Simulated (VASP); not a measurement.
# C in VASP: further runs

Runs on C. Level: PBE+D3(BJ). Tasks: single point.

Program: VASP 6.6.1. These are calculated values, not measurements. Logs are shortened: lines on timing, memory, paths and dates and some standing lists are left out, and cuts for length are marked.

## Step 1: The cell of the first run

The cell holds a slab with vacuum, 2 atoms: a = 2.466 Å, b = 2.466 Å, c = 20.000 Å, α = 90.00°, β = 90.00°, γ = 120.00°.

## Step 2: Single point, PBE+D3(BJ)

INCAR

```
SYSTEM = C
PREC = Accurate ; ENCUT = 520
EDIFF = 1E-6 ; ISMEAR = 0
SIGMA = 0.05 ; LREAL = .False.
LASPH = .True. ; NELM = 120
ALGO = Normal ; ISIF = 2
LWAVE = .False. ; LCHARG = .False.
LDIPOL = .True. ; IDIPOL = 3
DIPOL = 0.5 0.5 0.500 ; GGA = PE
IVDW = 12 ; NBANDS = 11
GGA_COMPAT = .False. ; NELMDL = -8
```

KPOINTS

```
Automatic mesh
0
Gamma
  15 15 1
  0 0 0
```

POSCAR

```
C
1.0
    2.4656032573      0.0000000000      0.0000000000
   -1.2328016286      2.1352935500      0.0000000000
    0.0000000000      0.0000000000     20.0000000000
C
2
Direct
    0.6666680565      0.3333361131      0.5000000000
    0.3333319435      0.6666638869      0.5000000000
```

Potentials or basis: VASP PAW PBE potentials, release 64 (C).

The run is started by

```sh
cat potpaw_PBE.64/C/POTCAR > POTCAR
mpirun -np 1 vasp_std > vasp.out
```

OUTCAR:

```text
SYSTEM = C
   PREC = Accurate
   ENCUT = 520
   EDIFF = 1E-6
   ISMEAR = 0
   LREAL = .False.
   LASPH = .True.
   NELM = 120
   ISIF = 2
   GGA = PE
   IVDW = 12
   NELMDL = -8
 IVDW          = 12

 ion  position               nearest neighbor table
   1  0.667  0.333  0.500-   2 1.42   2 1.42   2 1.42
   2  0.333  0.667  0.500-   1 1.42   1 1.42   1 1.42

  LATTYP: Found a hexagonal cell.
 ALAT       =     2.4656032573
 C/A-ratio  =     8.1116051176

  Lattice vectors:

 A1 = (   2.4656032573,   0.0000000000,   0.0000000000)
 A2 = (  -1.2328016286,   2.1352935500,   0.0000000000)
 A3 = (   0.0000000000,   0.0000000000,  20.0000000000)

Analysis of symmetry for initial positions (statically):
=====================================================================
 Subroutine PRICEL returns:
 Original cell was already a primitive cell.

 Routine SETGRP: Setting up the symmetry group for a
 hexagonal supercell.

 Subroutine GETGRP returns: Found 24 space group operations
 (whereof 24 operations were pure point group operations)
 out of a pool of 24 trial point group operations.

The static configuration has the point symmetry D_6h.

Analysis of symmetry for dynamics (positions and initial velocities):
=====================================================================
 Subroutine PRICEL returns:
 Original cell was already a primitive cell.

 Routine SETGRP: Setting up the symmetry group for a
 hexagonal supercell.

 Subroutine GETGRP returns: Found 24 space group operations
 (whereof 24 operations were pure point group operations)
 out of a pool of 24 trial point group operations.

The dynamic configuration has the point symmetry D_6h.

 Subroutine INISYM returns: Found 24 space group operations
 (whereof 24 operations are pure point group operations),
 and found     1 'primitive' translations

----------------------------------------------------------------------------------------

                                     Primitive cell

  volume of cell :     105.2957

  direct lattice vectors                    reciprocal lattice vectors
     2.465603257  0.000000000  0.000000000     0.405580256  0.234159842  0.000000000
    -1.232801629  2.135293550  0.000000000     0.000000000  0.468319684  0.000000000
     0.000000000  0.000000000 20.000000000     0.000000000  0.000000000  0.050000000

  length of vectors
     2.465603257  2.465619273 20.000000000     0.468322726  0.468319684  0.050000000

  position of ions in fractional coordinates (direct lattice)
     0.666668057  0.333336113  0.500000000
     0.333331943  0.666663887  0.500000000

  ion indices of the primitive-cell ions
   primitive index   ion index
                 1           1
                 2           2

----------------------------------------------------------------------------------------

 KPOINTS: Automatic mesh

Automatic generation of k-mesh.
 Grid dimensions read from file:
 generate k-points for:   15   15    1

 Generating k-lattice:

  Cartesian coordinates                     Fractional coordinates (reciprocal lattice)
     0.027038684  0.015610656  0.000000000     0.066666667  0.000000000  0.000000000
     0.000000000  0.031221312  0.000000000     0.000000000  0.066666667  0.000000000
     0.000000000  0.000000000  0.050000000     0.000000000  0.000000000  1.000000000

  Length of vectors
     0.031221515  0.031221312  0.050000000

  Shift w.r.t. Gamma in fractional coordinates (k-lattice)
     0.000000000  0.000000000  0.000000000

 Subroutine IBZKPT returns following result:
 ===========================================

 Found     27 irreducible k-points:

 Following reciprocal coordinates:
            Coordinates               Weight
  0.000000  0.000000  0.000000      1.000000
  0.066667 -0.000000  0.000000      6.000000
  0.133333  0.000000  0.000000      6.000000
  0.200000 -0.000000  0.000000      6.000000
  0.266667  0.000000  0.000000      6.000000
  0.333333 -0.000000  0.000000      6.000000
[... 16 lines left out ...]
  0.333333  0.200000  0.000000     12.000000
  0.400000  0.200000  0.000000      6.000000
 [... further k-points ...]
   k-points           NKPTS =     27   k-points in BZ     NKDIM =     27   number of bands    NBANDS=     11
   number of dos      NEDOS =    301   number of ions     NIONS =      2
   total plane-waves  NPLWV =  48600
   dimension x,y,z NGX =    18 NGY =   18 NGZ =  150
   dimension x,y,z NGXF=    36 NGYF=   36 NGZF=  300
   ions per type =               2
   NGX,Y,Z   is equivalent  to a cutoff of  12.14, 12.14, 12.47 a.u.
   NGXF,Y,Z  is equivalent  to a cutoff of  24.27, 24.27, 24.94 a.u.
 SYSTEM =  C
   PREC   = accura    normal or accurate (medium, high low for compatibility)
   ISTART =      0    job   : 0-new  1-cont  2-samecut
   ICHARG =      2    charge: 1-file 2-atom 10-const
   ISPIN  =      1    spin polarized calculation?
   LNONCOLLINEAR =      F non collinear calculations
   LSORBIT =      F    spin-orbit coupling
   LASPH  =      T    aspherical Exc in radial PAW
   ENCUT  =  520.0 eV  38.22 Ry    6.18 a.u.   4.58  4.58 37.19*2*pi/ulx,y,z
   NELM   =    120;   NELMIN=  2; NELMDL= -8     # of ELM steps
   EDIFF  = 0.1E-05   stopping-criterion for ELM
   LREAL  =      F    real-space projection
   EDIFFG = 0.1E-04   stopping-criterion for IOM
   NSW    =      0    number of steps for IOM
   IBRION =     -1    ionic relax: 0-MD 1-quasi-New 2-CG
   NFREE  =      0    steps in history (QN), initial steepest desc. (CG)
   ISIF   =      2    stress and relaxation
   ISYM   =      2    0-nonsym 1-usesym 2-fastsym
   POTIM  = 0.5000    time-step for ionic-motion
   TEBEG  =    0.0;   TEEND  =   0.0 temperature during run
   PSTRESS=    0.0 pullay stress
   NELECT =       8.0000    total number of electrons
   NUPDOWN=      -1.0000    fix difference up-down
   EMIN   =  10.00;   EMAX   =-10.00  energy-range for DOS
   EFERMI =   0.00;   METHOD = LEGACY
   ISMEAR =     0;   SIGMA  =   0.05  broadening in eV -4-tet -1-fermi 0-gaus
   EFERMI_NEDOS =   21; number of points for ismear=-14 and -15
   IALGO  =     38    algorithm
   IMIX   =      4    mixing-type and parameters
     AMIX     =   0.40;   BMIX     =  1.00
     AMIX_MAG =   1.60;   BMIX_MAG =  1.00
  volume/ion in A,a.u.               =      52.65       355.29
  Fermi-wavevector in a.u.,A,eV,Ry     =   0.693375  1.310288  6.541249  0.480768
  Thomas-Fermi vector in A             =   1.775570
   LORBIT       =      0    0 simple, 1 ext, 2 COOP (PROOUT), +10 PAW based schemes
   GGA     = PE    functional components
   LHFCALC =     F    Hartree Fock is set to
   AEXX    =    0.0000 exact exchange contribution
   IVDW    =    12    specifies the selected vdW correction
   LEPSILON=     F    determine dielectric tensor
   LRPA    =     F    only Hartree local field effects (RPA)
 non-spin polarized calculation
 Gauss-broadening in eV      SIGMA  =   0.05
  energy-cutoff  :      520.00
  volume of cell :      105.30
 maximum number of plane-waves:      2880
   NGX =  9   NGY =  9   NGZ = 75

 number of electron       7.9999996 magnetization

 dipolmoment           0.000000      0.000000     -0.000000 electrons x Angstroem

 Free energy of the ion-electron system (eV)
  ---------------------------------------------------
  ext. energy  EPLUGINS =         0.00000000
  ---------------------------------------------------
  free energy    TOTEN  =       -18.44843431 eV

  energy without entropy =      -18.44793281  energy(sigma->0) =      -18.44818356

 E-fermi :  -2.7412     XC(G=0):  -2.1674

 val. band max:       -2.7413349166   @ k =   0.3333   0.3333   0.0000
 cond. band min:      -2.7409869346   @ k =   0.3333   0.3333   0.0000
 fundamental gap:      0.0003479820
 Fermi energy:        -2.7411609254

 k-point     1 :       0.0000    0.0000    0.0000
  band No.  band energies     occupation
      1     -22.2673      2.00000
      2     -10.3614      2.00000
      3      -5.7874      2.00000
      4      -5.7869      2.00000
      5       0.5186      0.00000
      6       1.3147      0.00000
      7       1.6635      0.00000
      8       2.5902      0.00000
      9       3.0264      0.00000
     10       5.3273      0.00000
     11       5.5668      0.00000

 k-point     2 :       0.0667   -0.0000    0.0000
  band No.  band energies     occupation
      1     -22.1623      2.00000
      2     -10.2360      2.00000
      3      -6.2116      2.00000
      4      -6.0091      2.00000
      5       0.6612      0.00000
      6       1.4591      0.00000
      7       1.8097      0.00000
      8       2.7350      0.00000
      9       3.1708      0.00000
     10       5.4516      0.00000
     11       5.6386      0.00000

 k-point     3 :       0.1333    0.0000    0.0000
  band No.  band energies     occupation
      1     -21.8479      2.00000
      2      -9.8617      2.00000
      3      -7.3391      2.00000
      4      -6.5720      2.00000
      5       1.0889      0.00000
      6       1.8919      0.00000
      7       2.2482      0.00000
      8       3.1692      0.00000
      9       3.6041      0.00000
     10       5.2843      0.00000
     11       5.6031      0.00000
[... 267 lines left out ...]
 k-point    23 :       0.3333    0.2000    0.0000
  band No.  band energies     occupation
      1     -17.3437      2.00000
      2     -14.3923      2.00000
      3     -11.4564      2.00000
      4      -4.8913      2.00000
      5      -0.7054      0.00000
      6       7.4120      0.00000
      7       7.9492      0.00000
      8       8.1519      0.00000
      9       8.8233      0.00000
     10       9.2864      0.00000
     11      10.0832      0.00000

 k-point    24 :       0.4000    0.2000    0.0000
  band No.  band energies     occupation
      1     -16.4169      2.00000
      2     -15.4282      2.00000
      3     -11.5891      2.00000
      4      -4.2429      2.00000
      5      -1.4426      0.00000
      6       8.0703      0.00000
      7       8.5846      0.00000
      8       9.1629      0.00000
      9       9.3911      0.00000
     10      10.3967      0.00000
     11      10.8485      0.00000

 [... further k-points ...]

------------------------ aborting loop because EDIFF is reached ----------------------------------------

 vacuum level on the upper side and lower side of the slab       (xc-potential included)        -0.124        -0.124

 Edisp (eV)   -0.17723

 E8    (eV) :    -0.0555

  FORCE on cell =-STRESS in cart. coord.  units (eV):
  Direction    XX          YY          ZZ          XY          YZ          ZX
  --------------------------------------------------------------------------------------
  -------------------------------------------------------------------------------------
  Total       0.08634     0.08635    -0.01134     0.00000    -0.00000    -0.00000
  in kB       1.31382     1.31385    -0.17258     0.00000    -0.00000    -0.00000
  external pressure =        0.82 kB  Pullay stress =        0.00 kB

 VOLUME and BASIS-vectors are now :
 -----------------------------------------------------------------------------
  energy-cutoff  :      520.00
  volume of cell :      105.30
      direct lattice vectors                 reciprocal lattice vectors
     2.465603257  0.000000000  0.000000000     0.405580256  0.234159842  0.000000000
    -1.232801629  2.135293550  0.000000000     0.000000000  0.468319684  0.000000000
     0.000000000  0.000000000 20.000000000     0.000000000  0.000000000  0.050000000

 POSITION                                       TOTAL-FORCE (eV/Angst)
 -----------------------------------------------------------------------------------
      1.23280      0.71177     10.00000         0.000000      0.000000      0.000000
      0.00000      1.42352     10.00000        -0.000000     -0.000000      0.000000
 -----------------------------------------------------------------------------------
    total drift:                                0.000000     -0.000000      0.000000

  FREE ENERGIE OF THE ION-ELECTRON SYSTEM (eV)
  ---------------------------------------------------
  free  energy   TOTEN  =       -18.6256681321 eV

  energy  without entropy=      -18.6251666364  energy(sigma->0) =      -18.62541738

 vacuum level on the upper side and lower side of the slab         1.425         1.425
```

Run time: 54 s. Hardware: 1 thread of Intel Xeon (Emerald Rapids), shared host; peak memory 0.21 GiB.

What came out:

```yaml
Free_energy: -18.6257 eV
Band_gap_on_the_k_mesh: zero (filled and empty bands touch)
Dispersion_energy_per_atom: -0.089 eV
```

Levels at points of the mesh, in eV from the Fermi level:
```tsv
k point	band 1	band 2	band 3	band 4	band 5	band 6	band 7	band 8
(0.00, 0.00, 0.00)	-19.53	-7.62	-3.05	-3.05	3.26	4.06	4.40	5.33
```

## Step 3: Single point, PBE+D3(BJ)

This run uses another cell than the first one.

INCAR

```
SYSTEM = C
PREC = Accurate
ENCUT = 520
EDIFF = 1E-6
ISMEAR = 0
SIGMA = 0.05
LREAL = .False.
LASPH = .True.
NELM = 120
ALGO = Normal
ISIF = 2
LWAVE = .False.
LCHARG = .False.
LDIPOL = .True.
IDIPOL = 3
DIPOL = 0.5 0.5 0.500
GGA = PE
IVDW = 12
NBANDS = 11
GGA_COMPAT = .False.
NELMDL = -8
```

KPOINTS

```
regular mesh
0
Gamma
  15 15 1
  0 0 0
```

POSCAR

```
C
1.0
    2.4560000000      0.0000000000      0.0000000000
   -1.2280000000      2.1270000000      0.0000000000
    0.0000000000      0.0000000000     20.0000000000
C
2
Direct
    0.6666700000      0.3333400000      0.5000000000
    0.3333300000      0.6666600000      0.5000000000
```

Potentials or basis: VASP PAW PBE potentials, release 64 (C).

The run is started by

```sh
cat potpaw_PBE.64/C/POTCAR > POTCAR
mpirun -np 1 vasp_std > vasp.out
```

It took 97 s on 1 thread of Intel Xeon (Emerald Rapids), shared host; peak memory 0.23 GiB.

Results (log left out):

| Property | Result |
| --- | --- |
| Free energy | -18.6228 eV |
| Band gap on the k mesh | zero (filled and empty bands touch) |
| Dispersion energy per atom | -0.089 eV |

Levels at points of the mesh, in eV from the Fermi level:
| k point | band 1 | band 2 | band 3 | band 4 | band 5 | band 6 | band 7 | band 8 |
| --- | --- | --- | --- | --- | --- | --- | --- | --- |
| (0.00, 0.00, 0.00) | -19.62 | -7.70 | -3.04 | -3.04 | 3.22 | 4.02 | 4.37 | 5.30 |
